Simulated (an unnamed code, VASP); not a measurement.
Two plane-wave programs on BiPd

INCAR

```
SYSTEM = BiPd
PREC = Accurate
ENCUT = 500
EDIFF = 1E-7
ISMEAR = 0
SIGMA = 0.1
LREAL = .False.
LASPH = .True.
NELM = 120
ALGO = Normal
ISIF = 3
LWAVE = .False.
LCHARG = .False.
GGA = PE
IBRION = 2
NSW = 90
EDIFFG = -0.04
GGA_COMPAT = .False.
NELMIN = 4
```

The input KPOINTS:

```
regular mesh
0
Gamma
  6 6 6
  0 0 0
```

Contents of POSCAR:

```
BiPd
1.0
    0.0000000000      2.9963886200      2.9963886200
    2.9963886200      0.0000000000      2.9963886200
    2.9963886200      2.9963886200      0.0000000000
Bi Pd
1 1
Direct
    0.0000000000      0.0000000000      0.0000000000
    0.5000000000      0.5000000000      0.5000000000
```

Input for the unnamed code:

```yaml
crystal:
  lattice:
    - [0.0, 2.99638862, 2.99638862]
    - [2.99638862, 0.0, 2.99638862]
    - [2.99638862, 2.99638862, 0.0]
  atoms:
    - { symbol: Bi, position: [0.0, 0.0, 0.0] }
    - { symbol: Pd, position: [0.5, 0.5, 0.5] }
basis:
  ecutwfc: 420
kpoints:
  mp_grid: { grid: [6, 6, 6] }
hamiltonian:
  xc: pbe
scf:
  occupations: { method: gaussian, width: 0.1 }
  lower_state_search: "off"
output:
  forces: true
  stress: true
  eigenvalues: true
relax:
  adjacent_minimum: "off"
  f_tol: 0.04
  max_steps: 70
  cell: { stress_tol: 0.4 }
```

Alike in both runs: task relaxation of cell and atoms; functional PBE; k mesh 6 × 6 × 6; occupations gaussian, width 0.1 eV; no spin polarisation.

|  | VASP | unnamed code |
| --- | --- | --- |
| version | VASP 6.6.1 | unnamed code |
| potentials or method | VASP PAW PBE potentials, release 64 (Bi_d, Pd) | scalar-relativistic, plane waves, PAW |
| plane-wave cutoff (eV) | 500 | 420 |
| valence electrons in the cell | 25 | 33 |

```csv
,VASP,unnamed code,unnamed code less VASP
"gap on the k mesh at the Fermi level, each at its own relaxed structure (eV)",none,none,-
relaxed volume (Å³/atom),23.65,23.65,-0.005
relaxed length of the cell vector where the two differ most in proportion (Å),4.060,4.059,-0.0003
```

A gap of «none» marks a metal or a gap that the smearing closes. VASP's potentials hold 25 valence electrons a cell and the unnamed code's 33, so a difference there can come from the potentials and not from the codes.

Neither program's run includes spin-orbit coupling.

Cost of the runs:

|  | unnamed code | VASP |
| --- | --- | --- |
| wall time | 5.2 s | not given |
| run on | 1 thread | 1 core |
| processor | Arm Neoverse V2 | AMD EPYC (Zen 3) |
| launch command | `dft run input.yaml --threads 1 --pin off --max-ram 2048MiB --backend cpu --events-out ev --progress --plain --runs-dir out` | `mpirun -np 1 vasp_std > vasp.out` |

Each run was timed once on a shared host, so it is rough. The unnamed code's time covers its whole relaxation, of 5 steps. The unnamed code was a development build. These times show the scale of the cost.
